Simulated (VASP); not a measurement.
# SnPb3S4 (Cmmm) in VASP: further runs

The runs below take SnPb3S4 through single point, with PBE.

Everything below comes from runs of VASP 6.6.1. Logs are shortened: lines on timing, memory, paths and dates and some standing lists are left out, and cuts for length are marked.

### Step 1. The cell of the first run

Symmetry: Cmmm, No. 65, orthorhombic system. The conventional cell has a = 8.444 Å, b = 11.943 Å, c = 4.223 Å, α = 90.00°, β = 90.00°, γ = 90.00°. Within 3.9 Å of Sn (site symmetry mmm) lie 6 S at 2.95 Å. Pb (site symmetry 2/m) has 6 S at 2.99 Å within 3.9 Å. Within 4.0 Å of Pb (site symmetry mmm) lie 6 S at 3.02 Å. S (site symmetry 2mm) has 2 Sn at 2.95 Å and 4 Pb at 2.99 to 3.02 Å within 3.9 Å. S (site symmetry m2m) has 1 Sn at 2.95 Å and 5 Pb at 2.99 to 3.02 Å within 3.9 Å.

### Step 2. Single point, PBE

Input file INCAR:

```
  ALGO = Normal
  EDIFF = 1E-6
  ENCUT = 520
  GGA = PE
  ISIF = 2
  ISMEAR = 0
  LASPH = T
  LCHARG = F
  LREAL = F
  LWAVE = F
  NBANDS = 50
  NELM = 60
  PREC = Accurate
  SIGMA = 0.2
```

Input file KPOINTS:

```
k-points
0
Gamma
  6 4 4
```

Input file POSCAR:

```
SnPb3S4
1.0
    0.0000000000      0.0000000000      4.2227604184
    4.2222416586     -5.9714614800      0.0000000000
    4.2222416586      5.9714614800      0.0000000000
Sn Pb S
1 3 4
Direct
    0.5000000000      0.5000000000      0.5000000000
    0.0000000000      0.0000000000      0.5000000000
    0.0000000000      0.5000000000      1.0000000000
    0.5000000000      0.0000000000      0.0000000000
    0.0000000000      0.2553445208      0.2553445208
    0.0000000000      0.7446554792      0.7446554792
    0.5000000000      0.2527165305      0.7472834695
    0.5000000000      0.7472834695      0.2527165305
```

Potentials or basis: VASP PAW PBE potentials, release 64 (Sn_d, Pb_d, S).

Started as:

```bash
cat potpaw_PBE.64/Sn_d/POTCAR potpaw_PBE.64/Pb_d/POTCAR potpaw_PBE.64/S/POTCAR > POTCAR
mpirun -np 1 vasp_std > vasp.out
```

OUTCAR:

```text
EDIFF = 1E-6
   ENCUT = 520
   GGA = PE
   ISIF = 2
   ISMEAR = 0
   LASPH = T
   LREAL = F
   NELM = 60
   PREC = Accurate

 ion  position               nearest neighbor table
   1  0.500  0.500  0.500-   7 2.95   8 2.95   5 2.95   6 2.95   5 2.95   6 2.95
   2  0.000  0.000  0.500-   7 2.99   8 2.99   7 2.99   8 2.99   5 2.99   6 2.99
   3  0.000  0.500  0.000-   7 2.99   8 2.99   7 2.99   8 2.99   5 2.99   6 2.99
   4  0.500  0.000  0.000-   5 3.02   6 3.02   5 3.02   6 3.02   7 3.02   8 3.02
   5  0.000  0.255  0.255-   1 2.95   1 2.95   3 2.99   2 2.99   4 3.02   4 3.02
   6  0.000  0.745  0.745-   1 2.95   1 2.95   3 2.99   2 2.99   4 3.02   4 3.02
   7  0.500  0.253  0.747-   1 2.95   2 2.99   3 2.99   2 2.99   3 2.99   4 3.02
   8  0.500  0.747  0.253-   1 2.95   2 2.99   3 2.99   2 2.99   3 2.99   4 3.02

  LATTYP: Found a base centered orthorhombic cell.
 ALAT       =     8.4444833172
 B/A-ratio  =     1.4142869980
 C/A-ratio  =     0.5000614318

  Lattice vectors:

 A1 = (   4.2222416586,  -5.9714614800,   0.0000000000)
 A2 = (   4.2222416586,   5.9714614800,   0.0000000000)
 A3 = (   0.0000000000,   0.0000000000,   4.2227604184)

Analysis of symmetry for initial positions (statically):
=====================================================================
 Subroutine PRICEL returns:
 Original cell was already a primitive cell.

 Routine SETGRP: Setting up the symmetry group for a
 base centered orthorhombic supercell.

 Subroutine GETGRP returns: Found  8 space group operations
 (whereof  8 operations were pure point group operations)
 out of a pool of  8 trial point group operations.

The static configuration has the point symmetry D_2h.

Analysis of symmetry for dynamics (positions and initial velocities):
=====================================================================
 Subroutine PRICEL returns:
 Original cell was already a primitive cell.

 Routine SETGRP: Setting up the symmetry group for a
 base centered orthorhombic supercell.

 Subroutine GETGRP returns: Found  8 space group operations
 (whereof  8 operations were pure point group operations)
 out of a pool of  8 trial point group operations.

The dynamic configuration has the point symmetry D_2h.

 Subroutine INISYM returns: Found  8 space group operations
 (whereof  8 operations are pure point group operations),
 and found     1 'primitive' translations

----------------------------------------------------------------------------------------

                                     Primitive cell

  volume of cell :     212.9365

  direct lattice vectors                    reciprocal lattice vectors
     0.000000000  0.000000000  4.222760418     0.000000000  0.000000000  0.236811919
     4.222241659 -5.971461480  0.000000000     0.118420508 -0.083731596  0.000000000
     4.222241659  5.971461480  0.000000000     0.118420508  0.083731596  0.000000000

  length of vectors
     4.222760418  7.313390242  7.313390242     0.236811919  0.145032399  0.145032399

  position of ions in fractional coordinates (direct lattice)
     0.500000000  0.500000000  0.500000000
     0.000000000  0.000000000  0.500000000
     0.000000000  0.500000000  0.000000000
     0.500000000  0.000000000  0.000000000
     0.000000000  0.255344521  0.255344521
     0.000000000  0.744655479  0.744655479
     0.500000000  0.252716531  0.747283469
     0.500000000  0.747283469  0.252716531

  ion indices of the primitive-cell ions
   primitive index   ion index
                 1           1
                 2           2
                 3           3
                 4           4
                 5           5
                 6           6
                 7           7
                 8           8

----------------------------------------------------------------------------------------

 KPOINTS: k-points

Automatic generation of k-mesh.
 Grid dimensions read from file:
 generate k-points for:    6    4    4

 Generating k-lattice:

  Cartesian coordinates                     Fractional coordinates (reciprocal lattice)
     0.000000000  0.000000000  0.039468653     0.166666667  0.000000000  0.000000000
     0.029605127 -0.020932899  0.000000000     0.000000000  0.250000000  0.000000000
     0.029605127  0.020932899  0.000000000     0.000000000  0.000000000  0.250000000

  Length of vectors
     0.039468653  0.036258100  0.036258100

  Shift w.r.t. Gamma in fractional coordinates (k-lattice)
     0.000000000  0.000000000  0.000000000

 Subroutine IBZKPT returns following result:
 ===========================================

 Found     28 irreducible k-points:

 Following reciprocal coordinates:
            Coordinates               Weight
  0.000000  0.000000  0.000000      1.000000
  0.166667  0.000000  0.000000      2.000000
  0.333333  0.000000  0.000000      2.000000
  0.500000  0.000000  0.000000      1.000000
  0.000000  0.250000  0.000000      4.000000
  0.166667  0.250000  0.000000      8.000000
[... 16 lines left out ...]
  0.333333 -0.250000  0.250000      4.000000
  0.500000 -0.250000  0.250000      2.000000
 [... further k-points ...]
   k-points           NKPTS =     28   k-points in BZ     NKDIM =     28   number of bands    NBANDS=     50
   number of dos      NEDOS =    301   number of ions     NIONS =      8
   total plane-waves  NPLWV =  93312
   dimension x,y,z NGX =    32 NGY =   54 NGZ =   54
   dimension x,y,z NGXF=    64 NGYF=  108 NGZF=  108
   ions per type =               1   3   4
   NGX,Y,Z   is equivalent  to a cutoff of  12.60, 12.28, 12.28 a.u.
   NGXF,Y,Z  is equivalent  to a cutoff of  25.20, 24.55, 24.55 a.u.
 SYSTEM =  unknown system
   PREC   = accura    normal or accurate (medium, high low for compatibility)
   ISTART =      0    job   : 0-new  1-cont  2-samecut
   ICHARG =      2    charge: 1-file 2-atom 10-const
   ISPIN  =      1    spin polarized calculation?
   LNONCOLLINEAR =      F non collinear calculations
   LSORBIT =      F    spin-orbit coupling
   LASPH  =      T    aspherical Exc in radial PAW
   ENCUT  =  520.0 eV  38.22 Ry    6.18 a.u.   7.85 13.60 13.60*2*pi/ulx,y,z
   NELM   =     60;   NELMIN=  2; NELMDL= -5     # of ELM steps
   EDIFF  = 0.1E-05   stopping-criterion for ELM
   LREAL  =      F    real-space projection
   EDIFFG = 0.1E-04   stopping-criterion for IOM
   NSW    =      0    number of steps for IOM
   IBRION =     -1    ionic relax: 0-MD 1-quasi-New 2-CG
   NFREE  =      0    steps in history (QN), initial steepest desc. (CG)
   ISIF   =      2    stress and relaxation
   ISYM   =      2    0-nonsym 1-usesym 2-fastsym
   POTIM  = 0.5000    time-step for ionic-motion
   TEBEG  =    0.0;   TEEND  =   0.0 temperature during run
   PSTRESS=    0.0 pullay stress
   NELECT =      80.0000    total number of electrons
   NUPDOWN=      -1.0000    fix difference up-down
   EMIN   =  10.00;   EMAX   =-10.00  energy-range for DOS
   EFERMI =   0.00;   METHOD = LEGACY
   ISMEAR =     0;   SIGMA  =   0.20  broadening in eV -4-tet -1-fermi 0-gaus
   EFERMI_NEDOS =   21; number of points for ismear=-14 and -15
   IALGO  =     38    algorithm
   IMIX   =      4    mixing-type and parameters
     AMIX     =   0.40;   BMIX     =  1.00
     AMIX_MAG =   1.60;   BMIX_MAG =  1.00
  volume/ion in A,a.u.               =      26.62       179.62
  Fermi-wavevector in a.u.,A,eV,Ry     =   1.181285  2.232305 18.986043  1.395435
  Thomas-Fermi vector in A             =   2.317562
   LORBIT       =      0    0 simple, 1 ext, 2 COOP (PROOUT), +10 PAW based schemes
   GGA     = PE    functional components
   LHFCALC =     F    Hartree Fock is set to
   AEXX    =    0.0000 exact exchange contribution
   IVDW    =     0    specifies the selected vdW correction
   LEPSILON=     F    determine dielectric tensor
   LRPA    =     F    only Hartree local field effects (RPA)
 non-spin polarized calculation
 Gauss-broadening in eV      SIGMA  =   0.20
  energy-cutoff  :      520.00
  volume of cell :      212.94
 maximum number of plane-waves:      5803
 NGX is ok and might be reduce to    32

 number of electron      80.0000018 magnetization

 Free energy of the ion-electron system (eV)
  ---------------------------------------------------
  ext. energy  EPLUGINS =         0.00000000
  ---------------------------------------------------
  free energy    TOTEN  =       -35.06152764 eV

  energy without entropy =      -35.05518801  energy(sigma->0) =      -35.05835783

 E-fermi :   5.8101     XC(G=0):  -9.5461

 val. band max:        5.4651485110   @ k =   0.0000   0.0000   0.0000
 cond. band min:       5.8136512054   @ k =   0.0000   0.0000   0.0000
 fundamental gap:      0.3485026943
 Fermi energy:         5.8100783484

 k-point     1 :       0.0000    0.0000    0.0000
  band No.  band energies     occupation
      1     -15.8783      2.00000
      2     -15.8739      2.00000
      3     -15.8718      2.00000
      4     -15.8680      2.00000
      5     -15.8671      2.00000
      6     -11.3982      2.00000
[... 42 lines left out ...]
     49      10.5229      0.00000
     50      10.5464      0.00000

 k-point     2 :       0.1667    0.0000    0.0000
  band No.  band energies     occupation
      1     -15.8746      2.00000
      2     -15.8732      2.00000
      3     -15.8717      2.00000
      4     -15.8708      2.00000
      5     -15.8681      2.00000
      6     -11.3846      2.00000
[... 42 lines left out ...]
     49       9.4783      0.00000
     50      10.1223      0.00000

 k-point     3 :       0.3333    0.0000    0.0000
  band No.  band energies     occupation
      1     -15.8763      2.00000
      2     -15.8730      2.00000
      3     -15.8714      2.00000
      4     -15.8701      2.00000
      5     -15.8660      2.00000
      6     -11.3662      2.00000
[... 1102 lines left out ...]
     49       9.6956      0.00000
     50       9.7412      0.00000

 k-point    24 :       0.5000   -0.2500    0.2500
  band No.  band energies     occupation
      1     -15.8790      2.00000
      2     -15.8727      2.00000
      3     -15.8713      2.00000
      4     -15.8711      2.00000
      5     -15.8620      2.00000
      6     -11.3880      2.00000
[... 42 lines left out ...]
     49       9.5932      0.00000
     50       9.6150      0.00000

 [... further k-points ...]
[... 5 lines left out ...]
  --------------------------------------------------------------------------------------
  -------------------------------------------------------------------------------------
  Total       -0.1388966     -0.1787577     -0.1500416      0.0000000      0.0000000      0.0000000
  in kB       -1.0450862     -1.3450088     -1.1289430      0.0000000      0.0000000      0.0000000
  external PRESSURE =      -1.1730127 kB  Pullay stress =       0.0000000 kB

 VOLUME and BASIS-vectors are now :
 -----------------------------------------------------------------------------
  energy-cutoff  :      520.00
  volume of cell :      212.94
      direct lattice vectors                 reciprocal lattice vectors
     0.000000000  0.000000000  4.222760418     0.000000000  0.000000000  0.236811919
     4.222241659 -5.971461480  0.000000000     0.118420508 -0.083731596  0.000000000
     4.222241659  5.971461480  0.000000000     0.118420508  0.083731596  0.000000000

 POSITION                                       TOTAL-FORCE (eV/Angst)
 -----------------------------------------------------------------------------------
      4.22224      0.00000      2.11138         0.000000      0.000000      0.000000
      2.11112      2.98573      0.00000         0.000000      0.000000      0.000000
      2.11112     -2.98573      0.00000        -0.000000      0.000000      0.000000
      0.00000      0.00000      2.11138         0.000000      0.000000      0.000000
      2.15625      0.00000      0.00000         0.001680      0.000000      0.000000
      6.28823      0.00000      0.00000        -0.001680      0.000000     -0.000000
      4.22224      2.95329      2.11138         0.000000     -0.003260      0.000000
      4.22224     -2.95329      2.11138         0.000000      0.003260      0.000000
 -----------------------------------------------------------------------------------
    total drift:                                0.000000     -0.000000      0.000000

  FREE ENERGIE OF THE ION-ELECTRON SYSTEM (eV)
  ---------------------------------------------------
  free  energy   TOTEN  =       -35.0615276403 eV

  energy  without entropy=      -35.0551880132  energy(sigma->0) =      -35.05835783
```

It took 2.8 min on 1 thread of Intel Xeon 6975P-C (Granite Rapids), shared host; peak memory 0.44 GiB.

Results:

| Quantity | Value |
| --- | --- |
| Free energy | -35.0615 eV |
| Pressure | -0.1 GPa |
| Largest force | 0.003 eV/Å |
| Band gap on the k mesh | 0.05 eV |

Forces on the atoms (eV/Å):
```
Sn   0.000  0.000  0.000
Pb   0.000  0.000  0.000
Pb   0.000  0.000  0.000
Pb   0.000  0.000  0.000
S    0.002  0.000  0.000
S   -0.002  0.000  0.000
S    0.000 -0.003  0.000
S    0.000  0.003  0.000
```

Levels at points of the mesh, in eV from the valence-band top:
```tsv
k point	band 36	band 37	band 38	band 39	band 40	band 41	band 42	band 43	band 44	band 45
(0.00, 0.00, 0.00)	-2.12	-2.03	-2.03	-0.37	-0.02	0.05	0.08	1.53	1.59	1.65
(0.50, 0.00, 0.00)	-2.13	-1.41	-1.31	-1.11	-0.72	1.03	1.16	1.72	1.89	1.97
(0.00, 0.50, 0.00)	-2.25	-2.25	-2.24	-1.43	-1.32	1.90	2.17	2.47	2.49	2.74
(0.50, 0.50, 0.00)	-2.96	-2.59	-2.55	-2.42	-2.04	2.39	2.49	2.52	2.53	3.33
(0.00, 0.50, 0.50)	-2.13	-1.99	-1.97	-1.11	-0.83	1.04	1.15	1.97	1.98	2.12
(0.50, 0.50, 0.50)	-2.11	-2.03	-2.03	-0.37	0.00	0.05	0.08	1.53	1.59	1.65
```

Caveat: the smearing spreads over this small gap; spin-orbit coupling is left out, which moves the levels of the heavy elements.

### Step 3. Single point, PBE

This run uses another cell than the first one, of 26.93 Å³/atom.

Input file INCAR:

```
PREC = Accurate
ENCUT = 520
EDIFF = 1E-6
ISMEAR = 0
SIGMA = 0.1
LREAL = F
LASPH = T
NELM = 80
ALGO = Normal
ISIF = 2
LWAVE = F
LCHARG = F
GGA = PE
NBANDS = 50
```

Input file KPOINTS:

```
regular mesh
0
Gamma
  4 4 4
```

Input file POSCAR:

```
SnPb3S4
1.0
    4.2392217700     -5.9951649300      0.0000000000
    4.2392217700      5.9951649300      0.0000000000
    0.0000000000      0.0000000000      4.2392217700
Sn Pb S
1 3 4
Direct
    0.5000000000      0.5000000000      0.5000000000
    0.0000000000      0.5000000000      0.0000000000
    0.5000000000      0.0000000000      0.0000000000
    0.0000000000      0.0000000000      0.5000000000
    0.2500000000      0.2500000000      0.0000000000
    0.7500000000      0.7500000000      0.0000000000
    0.2500000000      0.7500000000      0.5000000000
    0.7500000000      0.2500000000      0.5000000000
```

Potentials or basis: VASP PAW PBE potentials, release 64 (Sn_d, Pb_d, S).

Started as:

```bash
cat potpaw_PBE.64/Sn_d/POTCAR potpaw_PBE.64/Pb_d/POTCAR potpaw_PBE.64/S/POTCAR > POTCAR
mpirun -np 1 vasp_std > vasp.out
```

It took 2 min on 1 thread of Intel Xeon 6975P-C (Granite Rapids), shared host; peak memory 0.42 GiB.

It converged, with:

| Item | Value |
| --- | --- |
| Free energy | -35.0428 eV |
| Pressure | -0.7 GPa |
| Largest force | 0.237 eV/Å |
| Band gap on the k mesh | 0.13 eV |

Forces in eV/Å, atoms in the order of the input:
```
Sn   0.000  0.000  0.000
Pb   0.000  0.000  0.000
Pb   0.000  0.000  0.000
Pb   0.000  0.000  0.000
S    0.237  0.000  0.000
S   -0.237  0.000  0.000
S    0.000 -0.167  0.000
S    0.000  0.167  0.000
```

Levels at points of the mesh, in eV from the valence-band top:
```csv
k point,band 38,band 39,band 40,band 41,band 42,band 43
"(0.00, 0.00, 0.00)",-1.93,-0.33,0.00,0.13,0.16,1.59
"(0.50, 0.00, 0.00)",-2.14,-1.41,-1.24,2.00,2.18,2.48
"(0.50, 0.50, 0.00)",-1.84,-1.05,-0.82,1.10,1.21,2.02
"(0.00, 0.00, 0.50)",-1.24,-1.05,-0.76,1.09,1.21,1.77
"(0.50, 0.00, 0.50)",-2.40,-2.38,-2.08,2.49,2.52,2.55
"(0.50, 0.50, 0.50)",-1.93,-0.32,0.00,0.13,0.16,1.60
```

Caveat: spin-orbit coupling is left out, which moves the levels of the heavy elements. A k mesh can miss the band edges.

The gap in the log of VASP goes by the Fermi energy; the results here count the filled bands.